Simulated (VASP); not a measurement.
# Zn (P6_3/mmc) in VASP: vibrations by perturbation theory with LDA

Aim: the vibrations by perturbation theory of Zn with LDA.

Everything below comes from runs of VASP 6.6.1. Logs are shortened: lines on timing, memory, paths and dates and some standing lists are left out, and cuts for length are marked.

## Step 1: The cell of the first run

It takes space group P6_3/mmc (No. 194, hexagonal). Conventional cell: a = 2.560 Å, b = 2.560 Å, c = 4.799 Å, α = 90.00°, β = 90.00°, γ = 120.00°. Within 3.4 Å of Zn (site symmetry -6m2) lie 12 Zn at 2.56 to 2.82 Å.

## Step 2: Vibrations by perturbation theory, LDA

File INCAR:

```
SYSTEM = Zn
PREC = Accurate
ENCUT = 520
EDIFF = 1E-8
ISMEAR = -1
SIGMA = 0.15
LREAL = .FALSE.
LASPH = .TRUE.
NELM = 80
ALGO = Fast
ISIF = 2
LWAVE = .FALSE.
LCHARG = .FALSE.
IBRION = 8
NSW = 1
```

File KPOINTS:

```
regular mesh
0
G
  18 18 8
  0 0 0
```

File POSCAR:

```
Zn
1.0
    2.5603922403      0.0000000000      0.0000000000
   -1.2801961202      2.2173647238      0.0000000000
    0.0000000000      0.0000000000      4.7986271887
Zn
2
Direct
    0.3333333333      0.6666666667      0.2500000000
    0.6666666667      0.3333333333      0.7500000000
```

Potentials or basis: VASP PAW LDA potentials, release 64 (Zn).

Command:

```bash
$ cat potpaw_LDA.64/Zn/POTCAR > POTCAR
$ mpirun -np 1 vasp_std > vasp.out
```

OUTCAR:

```text
SYSTEM = Zn
   PREC = Accurate
   ENCUT = 520
   EDIFF = 1E-8
   ISMEAR = -1
   LREAL = .FALSE.
   LASPH = .TRUE.
   NELM = 80
   ISIF = 2
   IBRION = 8
   NSW = 1

 ion  position               nearest neighbor table
   1  0.333  0.667  0.250-   2 2.82   2 2.82   2 2.82   2 2.82   2 2.82   2 2.82
   2  0.667  0.333  0.750-   1 2.82   1 2.82   1 2.82   1 2.82   1 2.82   1 2.82

  LATTYP: Found a hexagonal cell.
 ALAT       =     2.5603922403
 C/A-ratio  =     1.8741765864

  Lattice vectors:

 A1 = (   2.5603922403,   0.0000000000,   0.0000000000)
 A2 = (  -1.2801961202,   2.2173647238,   0.0000000000)
 A3 = (   0.0000000000,   0.0000000000,   4.7986271887)

Analysis of symmetry for initial positions (statically):
=====================================================================
 Subroutine PRICEL returns:
 Original cell was already a primitive cell.

 Routine SETGRP: Setting up the symmetry group for a
 hexagonal supercell.

 Subroutine GETGRP returns: Found 24 space group operations
 (whereof 12 operations were pure point group operations)
 out of a pool of 24 trial point group operations.

The static configuration has the point symmetry D_3d.
 The point group associated with its full space group is D_6h.

Analysis of symmetry for dynamics (positions and initial velocities):
=====================================================================
 Subroutine PRICEL returns:
 Original cell was already a primitive cell.

 Routine SETGRP: Setting up the symmetry group for a
 hexagonal supercell.

 Subroutine GETGRP returns: Found 24 space group operations
 (whereof 12 operations were pure point group operations)
 out of a pool of 24 trial point group operations.

The dynamic configuration has the point symmetry D_3d.
 The point group associated with its full space group is D_6h.

 Subroutine INISYM returns: Found 24 space group operations
 (whereof 12 operations are pure point group operations),
 and found     1 'primitive' translations

----------------------------------------------------------------------------------------

                                     Primitive cell

  volume of cell :      27.2434

  direct lattice vectors                    reciprocal lattice vectors
     2.560392240  0.000000000  0.000000000     0.390565158  0.225492899  0.000000000
    -1.280196120  2.217364724  0.000000000     0.000000000  0.450985798  0.000000000
     0.000000000  0.000000000  4.798627189     0.000000000  0.000000000  0.208392934

  length of vectors
     2.560392240  2.560392240  4.798627189     0.450985798  0.450985798  0.208392934

  position of ions in fractional coordinates (direct lattice)
     0.333333333  0.666666667  0.250000000
     0.666666667  0.333333333  0.750000000

  ion indices of the primitive-cell ions
   primitive index   ion index
                 1           1
                 2           2

----------------------------------------------------------------------------------------

 KPOINTS: regular mesh

Automatic generation of k-mesh.
 Grid dimensions read from file:
 generate k-points for:   18   18    8

 Generating k-lattice:

  Cartesian coordinates                     Fractional coordinates (reciprocal lattice)
     0.021698064  0.012527383  0.000000000     0.055555556  0.000000000  0.000000000
     0.000000000  0.025054767  0.000000000     0.000000000  0.055555556  0.000000000
     0.000000000  0.000000000  0.026049117     0.000000000  0.000000000  0.125000000

  Length of vectors
     0.025054767  0.025054767  0.026049117

  Shift w.r.t. Gamma in fractional coordinates (k-lattice)
[... 83 lines left out ...]
 non-spin polarized calculation
 RMM-DIIS sequential band-by-band and
  energy-cutoff  :      520.00
  volume of cell :       27.24
 maximum number of plane-waves:       750
 NGX is ok and might be reduce to    20

--------------------------------------- Ionic step        1  -------------------------------------------

 number of electron      24.0000003 magnetization

 Free energy of the ion-electron system (eV)
  ---------------------------------------------------
  ext. energy  EPLUGINS =         0.00000000
  ---------------------------------------------------
  free energy    TOTEN  =        -3.76908344 eV

  energy without entropy =       -3.74149131  energy(sigma->0) =       -3.75528737

 E-fermi :   3.7802     XC(G=0): -12.4815

 val. band max:        3.7019287602   @ k =   0.1667   0.1111   0.1250
 cond. band min:       3.8329836596   @ k =   0.3333   0.2222   0.2500
 fundamental gap:      0.1310548994
 Fermi energy:         3.7801756032

 k-point     1 :       0.0000    0.0000    0.0000
  band No.  band energies     occupation
      1      -7.6019      2.00000
      2      -5.5264      2.00000
      3      -4.6540      2.00000
      4      -4.3589      2.00000
      5      -4.3589      2.00000
      6      -4.2994      2.00000
[... 433 lines left out ...]
      3      -4.9187      2.00000
      4      -4.3690      2.00000
      5      -4.1987      2.00000
      6      -4.1903      2.00000
[... 8 lines left out ...]
     15       9.7347      0.00000
     16      10.9536      0.00000

 [... further k-points ...]

------------------------ aborting loop because EDIFF is reached ----------------------------------------

  FORCE on cell =-STRESS in cart. coord.  units (eV):
  Direction    XX          YY          ZZ          XY          YZ          ZX
  --------------------------------------------------------------------------------------
  -------------------------------------------------------------------------------------
  Total        0.1591906      0.1591906      0.0860334     -0.0000000     -0.0000000     -0.0000000
  in kB        9.3619711      9.3619711      5.0596104     -0.0000000     -0.0000000     -0.0000000
  external PRESSURE =       7.9278509 kB  Pullay stress =       0.0000000 kB

 VOLUME and BASIS-vectors are now :
 -----------------------------------------------------------------------------
  energy-cutoff  :      520.00
  volume of cell :       27.24
      direct lattice vectors                 reciprocal lattice vectors
     2.560392240  0.000000000  0.000000000     0.390565158  0.225492899  0.000000000
    -1.280196120  2.217364724  0.000000000     0.000000000  0.450985798  0.000000000
     0.000000000  0.000000000  4.798627189     0.000000000  0.000000000  0.208392934

 POSITION                                       TOTAL-FORCE (eV/Angst)
 -----------------------------------------------------------------------------------
     -0.00000      1.47824      1.19966        -0.000000      0.000000      0.000000
      1.28020      0.73912      3.59897         0.000000      0.000000      0.000000
 -----------------------------------------------------------------------------------
    total drift:                                0.000000     -0.000000      0.000000

  FREE ENERGIE OF THE ION-ELECTRON SYSTEM (eV)
  ---------------------------------------------------
  free  energy   TOTEN  =        -3.7690834364 eV

  energy  without entropy=       -3.7414913083  energy(sigma->0) =       -3.75528737

[... ionic steps 2 to 3 ...]

--------------------------------------- Ionic step        4  -------------------------------------------

------------------------ aborting loop because EDIFF is reached ----------------------------------------

[... ionic steps 5 to 5 ...]

--------------------------------------- Ionic step        6  -------------------------------------------

 Free energy of the ion-electron system (eV)
  ---------------------------------------------------
  ---------------------------------------------------
  free energy    TOTEN  =        -0.22354748 eV

  energy without entropy =       -0.22354748

------------------------ aborting loop because EDIFF is reached ----------------------------------------

 INTERNAL STRAIN TENSOR  FOR ION    1  DIRECTION 3   (eV/Angst):
 -----------------------------------------------------------------------------
     0.00063 -0.00000 -0.00000
     0.00000  0.00063  0.00000
     0.00000  0.00000  0.00465

 INTERNAL STRAIN TENSOR FOR ION    2 for displacements in x,y,z  (eV/Angst):
          X           Y           Z          XY          YZ          ZX
  --------------------------------------------------------------------------------
  x     0.00000    -0.00000     0.00000    -0.16356     0.00000     0.00000
  y    -0.16356     0.16356    -0.00000    -0.00000     0.00000     0.00000
  z     0.00000    -0.00000     0.00000    -0.00000     0.00000    -0.00000

 SECOND DERIVATIVES (NOT SYMMETRIZED)
 ------------------------------------
               1X          1Y          1Z          2X          2Y          2Z
  1X    -0.639150    0.000000    0.000000    0.639150   -0.000000    0.000000
  1Y     0.000000   -0.639150    0.000000   -0.000000    0.639150    0.000000
  1Z     0.000000    0.000000   -2.923648   -0.000000    0.000000    2.923648
  2X     0.639150   -0.000000    0.000000   -0.639150    0.000000    0.000000
  2Y    -0.000000    0.639150    0.000000    0.000000   -0.639150    0.000000
  2Z    -0.000000    0.000000    2.923648    0.000000    0.000000   -2.923648

 Eigenvectors and eigenvalues of the dynamical matrix
 ----------------------------------------------------

   1 f  =    4.674903 THz    29.373280 2PiTHz  155.937969 cm-1    19.333835 meV
             X         Y         Z           dx          dy          dz
     -0.000000  1.478243  1.199657     0.000000    0.000000   -0.707107
      1.280196  0.739122  3.598970    -0.000000    0.000000    0.707107
[... 16 lines left out ...]
   5 f  =    0.000000 THz     0.000000 2PiTHz    0.000000 cm-1     0.000000 meV
             X         Y         Z           dx          dy          dz
     -0.000000  1.478243  1.199657    -0.000000    0.000000    0.707107
      1.280196  0.739122  3.598970     0.000000    0.000000    0.707107

   6 f/i=    0.000000 THz     0.000000 2PiTHz    0.000001 cm-1     0.000000 meV
             X         Y         Z           dx          dy          dz
     -0.000000  1.478243  1.199657    -0.237132    0.666159    0.000000
      1.280196  0.739122  3.598970    -0.237132    0.666159    0.000000

--------------------------------------------------------------------------------------------------------

 ELASTIC MODULI CONTR FROM IONIC RELAXATION (kBar)
 Direction    XX          YY          ZZ          XY          YZ          ZX
 --------------------------------------------------------------------------------
 XX          -2.4614      2.4614     -0.0000      0.0000      0.0000     -0.0000
 YY           2.4614     -2.4614      0.0000      0.0000      0.0000      0.0000
 ZZ          -0.0000      0.0000     -0.0000      0.0000      0.0000      0.0000
 XY           0.0000      0.0000      0.0000     -2.4614      0.0000     -0.0000
 YZ           0.0000      0.0000      0.0000      0.0000      0.0000      0.0000
 ZX          -0.0000      0.0000      0.0000     -0.0000      0.0000     -0.0000
 --------------------------------------------------------------------------------
```

Run time: 4.2 min. Hardware: 1 thread of Intel Xeon 6975P-C (Granite Rapids), shared host; peak memory 0.7 GiB.

What came out:

| Item | Value |
| --- | --- |
| Highest phonon frequency at Γ | 156 cm⁻¹ |

Phonon frequencies in cm⁻¹ (negative: imaginary):
```tsv
q point	frequencies
(0.000, 0.000, 0.000)	0 0 0 73 73 156
```
